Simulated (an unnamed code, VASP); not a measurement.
One calculation of ScRu3, two programs

```
Sc Ru
1.0
     3.65557    2.11055    2.68705
    -3.65557    2.11055    2.68705
     0.00000   -4.22109    2.68705
Sc Ru
2 6
Direct
  0.86391 0.86391 0.86391
  0.51176 0.51176 0.51176
  0.36650 0.81670 0.05516
  0.05516 0.36650 0.81670
  0.56014 0.32176 0.00926
  0.00926 0.56014 0.32176
  0.32176 0.00926 0.56014
  0.81670 0.05516 0.36650
```

Change from the starting cell: the structure that the rattled cell fell into.

Alike in both runs: functional PBE; k mesh 6 × 6 × 6; occupations gaussian, width 0.1 eV; no spin polarisation.

The unnamed code relaxed the structure, and its values are those at the end. VASP's run is a single point on that final structure, the one shown.

|  | VASP | unnamed code |
| --- | --- | --- |
| version | VASP 6.6.1 | unnamed code |
| potentials or method | VASP PAW PBE potentials, release 64 (Sc_sv, Ru_pv), cutoff 520 eV | scalar-relativistic, plane waves, PAW |
| valence electrons in the cell | 106 | 118 |

The unnamed code gave:

```
gap on the k mesh at the Fermi level (eV) : none
pressure (GPa)                            : 0.1
rms of the force components (eV/Å)        : 0.007
```

**Question.** Which values does VASP return?

**Answer.** gap on the k mesh at the Fermi level (eV): none; pressure (GPa): 0.3; rms of the force components (eV/Å): 0.008.

A gap of «none» marks a metal or a gap that the smearing closes. VASP's potentials hold 106 valence electrons a cell and the unnamed code's 118, so a difference there can come from the potentials and not from the codes.

Time and hardware:

|  | unnamed code | VASP |
| --- | --- | --- |
| wall time | 298 s | not given |
| run on | 1 thread | 1 core |
| processor | Arm Neoverse V1 | Intel Xeon 6975P-C (Granite Rapids) |
| launch command | `dft run input.yaml --threads 1 --pin off --max-ram 2560MiB --backend cpu --events-out ev --progress --plain --runs-dir out` | `mpirun -np 1 vasp_std > vasp.out` |

Each run was timed once on a shared host, so it is rough. The unnamed code's time covers its whole relaxation, of 7 steps. The unnamed code was a development build. These times show the scale of the cost.
